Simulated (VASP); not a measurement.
# SiBiB3 (P1) in VASP: single point with PBE

Aim: the single point of SiBiB3 with PBE.

Everything below comes from runs of VASP 6.6.1. Logs are shortened: lines on timing, memory, paths and dates and some standing lists are left out, and cuts for length are marked.

**1. The cell of the first run**

The typed cell holds 5 atoms: a = 4.004 Å, b = 4.186 Å, c = 4.194 Å, α = 91.58°, β = 88.85°, γ = 89.97°.

**2. Single point, PBE**

Input file INCAR:

```
SYSTEM = SiBiB3
PREC = Accurate ; ENCUT = 500
EDIFF = 1E-6 ; ISMEAR = -1
SIGMA = 0.15 ; LREAL = .False.
LASPH = .True. ; NELM = 120
ALGO = Normal ; ISIF = 2
LWAVE = .False. ; LCHARG = .False.
GGA = PE ; NBANDS = 22
GGA_COMPAT = .False.
```

Input file KPOINTS:

```
Automatic mesh
0
Gamma
  2 2 2
  0.5 0.5 0.5
```

Input file POSCAR:

```
SiBiB3
1.0
    1.8682063782      3.3706134716      1.0852313824
   -0.1599055620     -1.1989280850      4.0070838691
    3.7475888748     -1.8115626181     -0.5131764732
Si B Bi
1 3 1
Direct
    0.5126040000      0.4021110000      0.9112320000
    1.0242170000      0.4028410000      0.9309610000
    0.5475010000      0.8916450000      0.9555160000
    0.5558340000      0.3984540000      1.5375920000
    1.0338170000      0.8544460000      1.4693380000
```

Potentials or basis: VASP PAW PBE potentials, release 64 (Si, B, Bi_d).

Command:

```sh
cat potpaw_PBE.64/Si/POTCAR potpaw_PBE.64/B/POTCAR potpaw_PBE.64/Bi_d/POTCAR > POTCAR
mpirun -np 1 vasp_std > vasp.out
```

OUTCAR:

```text
SYSTEM = SiBiB3
   PREC = Accurate
   ENCUT = 500
   EDIFF = 1E-6
   ISMEAR = -1
   LREAL = .False.
   LASPH = .True.
   NELM = 120
   ISIF = 2
   GGA = PE

 ion  position               nearest neighbor table
   1  0.513  0.402  0.911-   4 1.57   2 1.96   2 2.05   3 2.06   3 2.15   4 2.64   5 3.32   5 3.38
                             5 3.50   5 3.51
   2  0.024  0.403  0.931-   1 1.96   1 2.05   5 2.74   5 2.91   5 2.96
   3  0.548  0.892  0.956-   1 2.06   1 2.15   5 2.79   5 2.93   5 2.94   5 2.96
   4  0.556  0.398  0.538-   1 1.57   1 2.64   5 2.72   5 2.85   5 2.98
   5  0.034  0.854  0.469-   4 2.72   2 2.74   3 2.79   4 2.85   2 2.91   3 2.93   3 2.94   3 2.96
                             2 2.96   4 2.98   1 3.32   1 3.38   1 3.50   1 3.51

  LATTYP: Found a triclinic cell.
 ALAT       =     5.7395065351
 B/A-ratio  =     0.6975544002
 C/A-ratio  =     0.7292711267
 COS(alpha) =     0.0005223500
 COS(beta)  =     0.0204974087
 COS(gamma) =     0.6828331363

  Lattice vectors:

 A1 = (   1.8793824966,  -5.1821760897,  -1.5984078556)
 A2 = (  -1.8682063782,  -3.3706134716,  -1.0852313824)
 A3 = (   0.1599055620,   1.1989280850,  -4.0070838691)

Analysis of symmetry for initial positions (statically):
=====================================================================
 Subroutine PRICEL returns:
 Original cell was already a primitive cell.

 Routine SETGRP: Setting up the symmetry group for a
 triclinic supercell.

 Subroutine GETGRP returns: Found  1 space group operations
 (whereof  1 operations were pure point group operations)
 out of a pool of  2 trial point group operations.

The static configuration has the point symmetry C_1 .

Analysis of symmetry for dynamics (positions and initial velocities):
=====================================================================
 Subroutine PRICEL returns:
 Original cell was already a primitive cell.

 Routine SETGRP: Setting up the symmetry group for a
 triclinic supercell.

 Subroutine GETGRP returns: Found  1 space group operations
 (whereof  1 operations were pure point group operations)
 out of a pool of  2 trial point group operations.

The dynamic configuration has the point symmetry C_1 .

 Subroutine INISYM returns: Found  1 space group operations
 (whereof  1 operations are pure point group operations),
 and found     1 'primitive' translations

----------------------------------------------------------------------------------------

                                     Primitive cell

  volume of cell :      70.2409

  direct lattice vectors                    reciprocal lattice vectors
     1.868206378  3.370613472  1.085231382     0.112104849  0.212623188  0.068090938
    -0.159905562 -1.198928085  4.007083869    -0.003363355 -0.071549780  0.228015976
     3.747588875 -1.811562618 -0.513176473     0.210809460 -0.109047502 -0.024214743

  length of vectors
     4.003618039  4.185656397  4.193987552     0.249824925  0.239002026  0.238575648

  position of ions in fractional coordinates (direct lattice)
     0.512604000  0.402111000  0.911232000
     0.024217000  0.402841000  0.930961000
     0.547501000  0.891645000  0.955516000
     0.555834000  0.398454000  0.537592000
     0.033817000  0.854446000  0.469338000

  ion indices of the primitive-cell ions
   primitive index   ion index
                 1           1
                 2           2
                 3           3
                 4           4
                 5           5

----------------------------------------------------------------------------------------

 KPOINTS: Automatic mesh

Automatic generation of k-mesh.
 Grid dimensions read from file:
 generate k-points for:    2    2    2

 Generating k-lattice:

  Cartesian coordinates                     Fractional coordinates (reciprocal lattice)
     0.056052425  0.106311594  0.034045469     0.500000000  0.000000000 -0.000000000
    -0.001681678 -0.035774890  0.114007988    -0.000000000  0.500000000  0.000000000
     0.105404730 -0.054523751 -0.012107372     0.000000000 -0.000000000  0.500000000

  Length of vectors
     0.124912463  0.119501013  0.119287824

  Shift w.r.t. Gamma in fractional coordinates (k-lattice)
     0.500000000  0.500000000  0.500000000

 Subroutine IBZKPT returns following result:
 ===========================================

 Found      4 irreducible k-points:

 Following reciprocal coordinates:
            Coordinates               Weight
  0.250000  0.250000  0.250000      2.000000
 -0.250000  0.250000  0.250000      2.000000
  0.250000 -0.250000  0.250000      2.000000
 -0.250000 -0.250000  0.250000      2.000000
   k-points           NKPTS =      4   k-points in BZ     NKDIM =      4   number of bands    NBANDS=     22
   number of dos      NEDOS =    301   number of ions     NIONS =      5
   total plane-waves  NPLWV =  30720
   dimension x,y,z NGX =    30 NGY =   32 NGZ =   32
   dimension x,y,z NGXF=    60 NGYF=   64 NGZF=   64
   ions per type =               1   3   1
   NGX,Y,Z   is equivalent  to a cutoff of  12.46, 12.71, 12.68 a.u.
   NGXF,Y,Z  is equivalent  to a cutoff of  24.91, 25.42, 25.37 a.u.
 SYSTEM =  SiBiB3
   PREC   = accura    normal or accurate (medium, high low for compatibility)
   ISTART =      0    job   : 0-new  1-cont  2-samecut
   ICHARG =      2    charge: 1-file 2-atom 10-const
   ISPIN  =      1    spin polarized calculation?
   LNONCOLLINEAR =      F non collinear calculations
   LSORBIT =      F    spin-orbit coupling
   LASPH  =      T    aspherical Exc in radial PAW
   ENCUT  =  500.0 eV  36.75 Ry    6.06 a.u.   7.30  7.63  7.65*2*pi/ulx,y,z
   NELM   =    120;   NELMIN=  2; NELMDL= -5     # of ELM steps
   EDIFF  = 0.1E-05   stopping-criterion for ELM
   LREAL  =      F    real-space projection
   EDIFFG = 0.1E-04   stopping-criterion for IOM
   NSW    =      0    number of steps for IOM
   IBRION =     -1    ionic relax: 0-MD 1-quasi-New 2-CG
   NFREE  =      0    steps in history (QN), initial steepest desc. (CG)
   ISIF   =      2    stress and relaxation
   ISYM   =      2    0-nonsym 1-usesym 2-fastsym
   POTIM  = 0.5000    time-step for ionic-motion
   TEBEG  =    0.0;   TEEND  =   0.0 temperature during run
   PSTRESS=    0.0 pullay stress
   NELECT =      28.0000    total number of electrons
   NUPDOWN=      -1.0000    fix difference up-down
   EMIN   =  10.00;   EMAX   =-10.00  energy-range for DOS
   EFERMI =   0.00;   METHOD = LEGACY
   ISMEAR =    -1;   SIGMA  =   0.15  broadening in eV -4-tet -1-fermi 0-gaus
   EFERMI_NEDOS =   21; number of points for ismear=-14 and -15
   IALGO  =     38    algorithm
   IMIX   =      4    mixing-type and parameters
     AMIX     =   0.40;   BMIX     =  1.00
     AMIX_MAG =   1.60;   BMIX_MAG =  1.00
  volume/ion in A,a.u.               =      14.05        94.80
  Fermi-wavevector in a.u.,A,eV,Ry     =   1.204844  2.276825 19.750885  1.451649
  Thomas-Fermi vector in A             =   2.340557
   LORBIT       =      0    0 simple, 1 ext, 2 COOP (PROOUT), +10 PAW based schemes
   GGA     = PE    functional components
   LHFCALC =     F    Hartree Fock is set to
   AEXX    =    0.0000 exact exchange contribution
   IVDW    =     0    specifies the selected vdW correction
   LEPSILON=     F    determine dielectric tensor
   LRPA    =     F    only Hartree local field effects (RPA)
 non-spin polarized calculation
  energy-cutoff  :      500.00
  volume of cell :       70.24
 maximum number of plane-waves:      1792
 NGX is ok and might be reduce to    30

 number of electron      28.0000003 magnetization

 Free energy of the ion-electron system (eV)
  ---------------------------------------------------
  ext. energy  EPLUGINS =         0.00000000
  ---------------------------------------------------
  free energy    TOTEN  =       -19.45108506 eV

  energy without entropy =      -19.32482753  energy(sigma->0) =      -19.38795629

 E-fermi :   7.1828     XC(G=0): -10.8641

 val. band max:        6.7596583392   @ k =  -0.2500  -0.2500   0.2500
 cond. band min:       7.4650594494   @ k =  -0.2500  -0.2500   0.2500
 fundamental gap:      0.7054011102
 Fermi energy:         7.1828121128

 k-point     1 :       0.2500    0.2500    0.2500
  band No.  band energies     occupation
      1     -16.1713      2.00000
      2     -16.1598      2.00000
      3     -16.1546      2.00000
      4     -16.1226      2.00000
      5     -16.1177      2.00000
      6      -5.3972      2.00000
[... 14 lines left out ...]
     21      13.2392      0.00000
     22      14.0226      0.00000

 k-point     2 :      -0.2500    0.2500    0.2500
  band No.  band energies     occupation
      1     -16.1715      2.00000
      2     -16.1596      2.00000
      3     -16.1544      2.00000
      4     -16.1228      2.00000
      5     -16.1175      2.00000
      6      -5.3518      2.00000
[... 14 lines left out ...]
     21      13.0701      0.00000
     22      13.6044      0.00000

 k-point     3 :       0.2500   -0.2500    0.2500
  band No.  band energies     occupation
      1     -16.1713      2.00000
      2     -16.1597      2.00000
      3     -16.1547      2.00000
      4     -16.1226      2.00000
      5     -16.1177      2.00000
      6      -5.4379      2.00000
[... 14 lines left out ...]
     21      13.3444      0.00000
     22      14.4440      0.00000

 k-point     4 :      -0.2500   -0.2500    0.2500
  band No.  band energies     occupation
      1     -16.1712      2.00000
      2     -16.1599      2.00000
      3     -16.1546      2.00000
      4     -16.1224      2.00000
      5     -16.1178      2.00000
      6      -5.3979      2.00000
[... 14 lines left out ...]
     21      13.0676      0.00000
     22      14.0120      0.00000

------------------------ aborting loop because EDIFF is reached ----------------------------------------

  FORCE on cell =-STRESS in cart. coord.  units (eV):
  Direction    XX          YY          ZZ          XY          YZ          ZX
  --------------------------------------------------------------------------------------
  -------------------------------------------------------------------------------------
  Total       12.0087500      5.9270695      1.7056151     -9.4173642      1.7769908     -2.9770937
  in kB      273.9165968    135.1949786     38.9046554   -214.8077304     40.5327181    -67.9067656
  external PRESSURE =     149.3387436 kB  Pullay stress =       0.0000000 kB

 VOLUME and BASIS-vectors are now :
 -----------------------------------------------------------------------------
  energy-cutoff  :      500.00
  volume of cell :       70.24
      direct lattice vectors                 reciprocal lattice vectors
     1.868206378  3.370613472  1.085231382     0.112104849  0.212623188  0.068090938
    -0.159905562 -1.198928085  4.007083869    -0.003363355 -0.071549780  0.228015976
     3.747588875 -1.811562618 -0.513176473     0.210809460 -0.109047502 -0.024214743

 POSITION                                       TOTAL-FORCE (eV/Angst)
 -----------------------------------------------------------------------------------
      4.30827     -0.40507      1.69996        11.607002     -6.108890     -2.595236
      3.46968     -2.08785      1.16275        -0.102376     -1.073958     -0.138527
      4.46115     -0.95458      3.67671        -0.319925      0.136620      0.593927
      2.98937      0.42190      1.92397       -10.095744      6.642959      2.315452
      1.68543     -1.76067      3.21968        -1.088957      0.403270     -0.175615
 -----------------------------------------------------------------------------------
    total drift:                                0.000222      0.000077     -0.000140

  FREE ENERGIE OF THE ION-ELECTRON SYSTEM (eV)
  ---------------------------------------------------
  free  energy   TOTEN  =       -19.4510850563 eV

  energy  without entropy=      -19.3248275329  energy(sigma->0) =      -19.38795629
```

Wall time 8.8 s (1 thread of Intel Xeon 8481C, shared host); peak memory 0.17 GiB.

What came out:

- Free energy: -19.4511 eV
- Pressure: 14.9 GPa
- Largest force: 13.371 eV/Å
- Band gap on the k mesh: 0.71 eV

Forces in eV/Å, atoms in the order of the input:
```
Si   11.607  -6.109  -2.595
B    -0.102  -1.074  -0.139
B    -0.320   0.137   0.594
B   -10.096   6.643   2.315
Bi   -1.089   0.403  -0.176
```

Stress tensor (GPa, compression positive):
```
 27.39 -21.48  -6.79
-21.48  13.52   4.05
 -6.79   4.05   3.89
```

Caveat: the k points lie up to 0.78 Å⁻¹ apart; spin-orbit coupling is left out, which moves the levels of the heavy elements; a shifted mesh leaves out Γ, where band edges can lie; forces of over 1 eV/Å act on the atoms, so gaps and moduli don't describe the material at rest. A k mesh can miss the band edges.
